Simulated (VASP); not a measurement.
**GaP: relaxation of cell and atoms with r2SCAN**

Crystal: GaP.

```
CELL_PARAMETERS angstrom
0.00000 2.72581 2.72581
2.72581 0.00000 2.72581
2.72581 2.72581 0.00000
ATOMIC_POSITIONS crystal
Ga 0.00000 0.00000 0.00000
P 0.25000 0.25000 0.25000
```

```yaml
Program: VASP 6.6.1
Task: relaxation of cell and atoms
Functional: r2SCAN
Potentials_or_basis: VASP PAW PBE potentials, release 64 (Ga_d, P)
Cutoff: 550 eV
k_mesh: 8 × 8 × 8
Occupations: gaussian, width 0.02 eV
Spin: no spin polarisation
Dipole_correction: no
Further_INCAR_settings: ALGO = Normal; EDIFF = 1e-07; IBRION = 2; EDIFFG = -0.02; NSW = 70; ISIF = 3
```

| Item | Value |
| --- | --- |
| Pressure after relaxing | -0.1 GPa |
| Band gap on the k mesh | 1.90 eV (least direct gap 2.34 eV) |

Final structure:
```
Ga P
1.0
     0.00000    2.72581    2.72581
     2.72581    0.00000    2.72581
     2.72581    2.72581    0.00000
Ga P
1 1
Direct
  0.00000 0.00000 0.00000
  0.25000 0.25000 0.25000
```

Levels at points of the mesh, in eV from the valence-band top:
```tsv
k point	band 5	band 6	band 7	band 8	band 9	band 10	band 11	band 12	band 13
(0.00, 0.00, 0.00)	-14.87	-13.02	0.00	0.00	0.00	2.34	4.19	4.19	4.19
(0.50, 0.00, 0.00)	-14.87	-10.86	-6.84	-1.17	-1.17	2.04	5.06	5.06	8.83
(0.50, 0.50, 0.00)	-14.85	-9.92	-6.95	-2.80	-2.80	1.91	2.10	11.35	11.35
```

Run time: 3 min on 1 thread of Intel Xeon 8481C, on a shared host, peak memory 0.18 GiB.

Caveat: the relaxation stopped at its first step, so nothing moved; the PAW data sets were made with another functional, which shifts forces and pressure a little. A k mesh can miss the band edges.
